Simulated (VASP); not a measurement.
# AcSe in VASP: notebook, part 2 of 3

VASP 6.6.1.

### Step 3. Single point, PBE

This run uses another cell than the first one, of 28.90 Å³/atom.

Input file INCAR:

```
PREC     = Accurate       # precision mode
ENCUT    = 520            # plane-wave cutoff, eV
EDIFF    = 1E-6           # SCF threshold, eV
ISMEAR   = 0              # smearing method
SIGMA    = 0.05           # smearing width, eV
LREAL    = F              # projectors in reciprocal space
LASPH    = T              # aspherical terms in the spheres
NELM     = 100            # most SCF steps
ALGO     = Normal         # electronic algorithm
ISIF     = 2              # what is computed and relaxed
LWAVE    = F              # write WAVECAR
LCHARG   = T              # write CHGCAR
GGA      = PE             # functional
LELF     = T              # ELF
LVHAR    = T            
NBANDS   = 16             # bands
```

Input file KPOINTS:

```
Automatic mesh
0
Gamma
  6 6 6
```

Input file POSCAR:

```
AcSe
1.0
    3.8665384008      0.0000000000      0.0000000000
    0.0000000000      3.8665384008      0.0000000000
    0.0000000000      0.0000000000      3.8665384008
Ac Se
1 1
Direct
    0.0000000000      0.0000000000      0.0000000000
    0.5000000000      0.5000000000      0.5000000000
```

Potentials or basis: VASP PAW PBE potentials, release 64 (Ac, Se).

On the command line:

```console
> cat potpaw_PBE.64/Ac/POTCAR potpaw_PBE.64/Se/POTCAR > POTCAR
> mpirun -np 1 vasp_std > vasp.out
```

OUTCAR:

```text
PREC = Accurate
   ENCUT = 520
   EDIFF = 1E-6
   ISMEAR = 0
   LREAL = F
   LASPH = T
   NELM = 100
   ISIF = 2
   GGA = PE

 ion  position               nearest neighbor table
   1  0.000  0.000  0.000-
   2  0.500  0.500  0.500-

  LATTYP: Found a simple cubic cell.
 ALAT       =     3.8665384008

  Lattice vectors:

 A1 = (   3.8665384008,   0.0000000000,   0.0000000000)
 A2 = (   0.0000000000,   3.8665384008,   0.0000000000)
 A3 = (   0.0000000000,   0.0000000000,   3.8665384008)

Analysis of symmetry for initial positions (statically):
=====================================================================
 Subroutine PRICEL returns:
 Original cell was already a primitive cell.

 Routine SETGRP: Setting up the symmetry group for a
 simple cubic supercell.

 Subroutine GETGRP returns: Found 48 space group operations
 (whereof 48 operations were pure point group operations)
 out of a pool of 48 trial point group operations.

The static configuration has the point symmetry O_h .

Analysis of symmetry for dynamics (positions and initial velocities):
=====================================================================
 Subroutine PRICEL returns:
 Original cell was already a primitive cell.

 Routine SETGRP: Setting up the symmetry group for a
 simple cubic supercell.

 Subroutine GETGRP returns: Found 48 space group operations
 (whereof 48 operations were pure point group operations)
 out of a pool of 48 trial point group operations.

The dynamic configuration has the point symmetry O_h .

 Subroutine INISYM returns: Found 48 space group operations
 (whereof 48 operations are pure point group operations),
 and found     1 'primitive' translations

----------------------------------------------------------------------------------------

                                     Primitive cell
[... 98 lines left out ...]
   NUPDOWN=      -1.0000    fix difference up-down
   EMIN   =  10.00;   EMAX   =-10.00  energy-range for DOS
[... 5 lines left out ...]
     AMIX     =   0.40;   BMIX     =  1.00
     AMIX_MAG =   1.60;   BMIX_MAG =  1.00
  volume/ion in A,a.u.               =      28.90       195.04
  Fermi-wavevector in a.u.,A,eV,Ry     =   1.088685  2.057316 16.126094  1.185235
  Thomas-Fermi vector in A             =   2.224872
   LORBIT       =      0    0 simple, 1 ext, 2 COOP (PROOUT), +10 PAW based schemes
   GGA     = PE    functional components
   LHFCALC =     F    Hartree Fock is set to
   AEXX    =    0.0000 exact exchange contribution
   IVDW    =     0    specifies the selected vdW correction
   LEPSILON=     F    determine dielectric tensor
   LRPA    =     F    only Hartree local field effects (RPA)
 non-spin polarized calculation
 Gauss-broadening in eV      SIGMA  =   0.05
  energy-cutoff  :      520.00
  volume of cell :       57.81
 maximum number of plane-waves:      1596
 NGX is ok and might be reduce to    30
   NGX = 15   NGY = 15   NGZ = 15

 number of electron      17.0000001 magnetization

 Free energy of the ion-electron system (eV)
  ---------------------------------------------------
  ext. energy  EPLUGINS =         0.00000000
  ---------------------------------------------------
  free energy    TOTEN  =       -10.79482634 eV

  energy without entropy =      -10.79238111  energy(sigma->0) =      -10.79360373

 E-fermi :   7.6858     XC(G=0): -10.2168

 val. band max:        7.5071257188   @ k =   0.5000   0.1667   0.0000
 cond. band min:       7.7321970360   @ k =   0.1667   0.1667   0.0000
 fundamental gap:      0.2250713172
 Fermi energy:         7.6858461135

 k-point     1 :       0.0000    0.0000    0.0000
  band No.  band energies     occupation
      1     -28.3688      2.00000
      2      -7.7945      2.00000
      3      -7.7945      2.00000
      4      -7.7945      2.00000
      5      -6.5060      2.00000
      6       5.1780      2.00000
[... 357 lines left out ...]
      3      -8.4525      2.00000
      4      -8.4525      2.00000
      5      -5.5395      2.00000
      6       2.1377      2.00000
[... 8 lines left out ...]
     15      12.8328      0.00000
     16      13.4564      0.00000

------------------------ aborting loop because EDIFF is reached ----------------------------------------

  FORCE on cell =-STRESS in cart. coord.  units (eV):
  Direction    XX          YY          ZZ          XY          YZ          ZX
  --------------------------------------------------------------------------------------
  -------------------------------------------------------------------------------------
  Total       -0.2342255     -0.2342255     -0.2342255      0.0000000     -0.0000000      0.0000000
  in kB       -6.4919886     -6.4919886     -6.4919886      0.0000000     -0.0000000      0.0000000
  external PRESSURE =      -6.4919886 kB  Pullay stress =       0.0000000 kB

 VOLUME and BASIS-vectors are now :
 -----------------------------------------------------------------------------
  energy-cutoff  :      520.00
  volume of cell :       57.81
      direct lattice vectors                 reciprocal lattice vectors
     3.866538401  0.000000000  0.000000000     0.258629269  0.000000000  0.000000000
     0.000000000  3.866538401  0.000000000     0.000000000  0.258629269  0.000000000
     0.000000000  0.000000000  3.866538401     0.000000000  0.000000000  0.258629269

 POSITION                                       TOTAL-FORCE (eV/Angst)
 -----------------------------------------------------------------------------------
      0.00000      0.00000      0.00000         0.000000      0.000000      0.000000
      1.93327      1.93327      1.93327         0.000000      0.000000      0.000000
 -----------------------------------------------------------------------------------
    total drift:                               -0.000000     -0.000000     -0.000000

  FREE ENERGIE OF THE ION-ELECTRON SYSTEM (eV)
  ---------------------------------------------------
  free  energy   TOTEN  =       -10.7948263365 eV

  energy  without entropy=      -10.7923811137  energy(sigma->0) =      -10.79360373
```

Wall time 14 s (1 thread of AMD EPYC 9R45 (Zen 5), shared host); peak memory 0.16 GiB.

What came out:

```yaml
Free_energy: -10.7948 eV
Pressure: -0.6 GPa
Band_gap_on_the_k_mesh: zero (an odd number of electrons rules out a gap without spin polarisation)
```

Levels at points of the mesh, in eV from the Fermi level:
```
           k point  band 6  band 7  band 8  band 9  band 10  band 11  band 12  band 13
(0.00, 0.00, 0.00)   -2.51   -2.51   -2.51   -1.54    -1.54     0.13     3.98     3.98
(0.50, 0.00, 0.00)   -6.04   -3.20   -3.20   -0.51     1.83     3.41     3.77     3.77
(0.50, 0.50, 0.00)   -3.95   -3.95   -2.46   -1.18     0.72     1.65     1.65     3.66
(0.50, 0.50, 0.50)   -5.55   -5.55   -5.55    3.75     3.75     3.75     4.83     5.15
```

Caveat: spin-orbit coupling is left out, which moves the levels of the heavy elements; an odd number of electrons without spin polarisation forces a metal; a magnetic or distorted state may lie lower.

(Continued in part 3 of 3.)

The gap in the log of VASP goes by the Fermi energy; the results here count the filled bands.